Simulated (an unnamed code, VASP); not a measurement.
## Two plane-wave programs on InGa3P4

File INCAR:

```
SYSTEM = InGa3P4
PREC     = Accurate       ! precision mode
ENCUT    = 520            ! plane-wave cutoff, eV
EDIFF    = 1E-6           ! SCF threshold, eV
ISMEAR   = 0              ! smearing method
SIGMA    = 0.1            ! smearing width, eV
LREAL    = .FALSE.        ! projectors in reciprocal space
LASPH    = .TRUE.         ! aspherical terms in the spheres
NELM     = 100            ! most SCF steps
ALGO     = Normal         ! electronic algorithm
ISIF     = 2              ! what is computed and relaxed
LWAVE    = .FALSE.        ! write WAVECAR
LCHARG   = .FALSE.        ! write CHGCAR
GGA      = PE             ! functional
NBANDS   = 46             ! bands
```

Contents of KPOINTS:

```
regular mesh
0
G
  4 4 2
  0 0 0
```

File POSCAR:

```
InGa3P4
1.0
    3.8490441700      0.0000000000      0.0000000000
    0.0000000000      3.8490441700      0.0000000000
    0.0000000000      0.0000000000     10.8867409300
In Ga P
1 3 4
Direct
    0.5000000000      0.5000000000      0.5000000000
    0.0000000000      0.0000000000      0.7500000000
    0.0000000000      0.0000000000      0.2500000000
    0.5000000000      0.5000000000      0.0000000000
    0.0000000000      0.0000000000      0.5000000000
    0.5000000000      0.5000000000      0.2500000000
    0.0000000000      0.0000000000      0.0000000000
    0.5000000000      0.5000000000      0.7500000000
```

Input for the unnamed code:

```yaml
crystal:
  lattice:
    - [3.84904417, 0.0, 0.0]
    - [0.0, 3.84904417, 0.0]
    - [0.0, 0.0, 10.88674093]
  atoms:
    - { symbol: In, position: [0.5, 0.5, 0.5] }
    - { symbol: Ga, position: [0.0, 0.0, 0.75] }
    - { symbol: Ga, position: [0.0, 0.0, 0.25] }
    - { symbol: Ga, position: [0.5, 0.5, 0.0] }
    - { symbol: P, position: [0.0, 0.0, 0.5] }
    - { symbol: P, position: [0.5, 0.5, 0.25] }
    - { symbol: P, position: [0.0, 0.0, 0.0] }
    - { symbol: P, position: [0.5, 0.5, 0.75] }
basis:
  ecutwfc: 420
kpoints:
  mp_grid: { grid: [4, 4, 2] }
hamiltonian:
  xc: pbe
scf:
  occupations: { method: gaussian, width: 0.1 }
  lower_state_search: "off"
output:
  forces: true
  stress: true
  eigenvalues: true
```

Alike in both runs: task single point; functional PBE; k mesh 4 × 4 × 2; occupations gaussian, width 0.1 eV; no spin polarisation.

|  | VASP | unnamed code |
| --- | --- | --- |
| version | VASP 6.6.1 | unnamed code |
| potentials or method | VASP PAW PBE potentials, release 64 (In_d, Ga_d, P) | scalar-relativistic, plane waves, PAW |
| plane-wave cutoff (eV) | 520 | 420 |
| valence electrons in the cell | 72 | 72 |

|  | VASP | unnamed code | unnamed code less VASP |
| --- | --- | --- | --- |
| gap on the k mesh at the Fermi level (eV) | none | none | - |
| pressure (GPa) | -5.6 | -5.7 | -0.02 |
| traceless stress, the component that is largest in VASP (GPa) | -2.02 | -2.02 | -0.004 |
| rms of the force components (eV/Å) | 0.101 | 0.102 | +0.0008 |

Atom by atom the forces differ by 0.001 eV/Å (rms over components). A gap of «none» marks a metal or a gap that the smearing closes. The functional is the same, so the differences come from potentials, cutoffs and numerics.

The k mesh is coarse, so the values compare programs but aren't converged.

How long it took:

|  | unnamed code | VASP |
| --- | --- | --- |
| wall time | 13 s | not given |
| run on | 1 thread | 1 core |
| processor | Intel Xeon at 2.5 GHz (Skylake/Cascade Lake) | Intel Xeon 6975P-C (Granite Rapids) |
| launch command | `dft run input.yaml --threads 1 --pin off --max-ram 2560MiB --backend cpu --events-out ev --progress --plain --runs-dir out` | `mpirun -np 1 vasp_std > vasp.out` |

Each time is that of a single run on a host shared with other jobs, which can slow it. A time includes anything else that the run computed. The unnamed code was a development build.
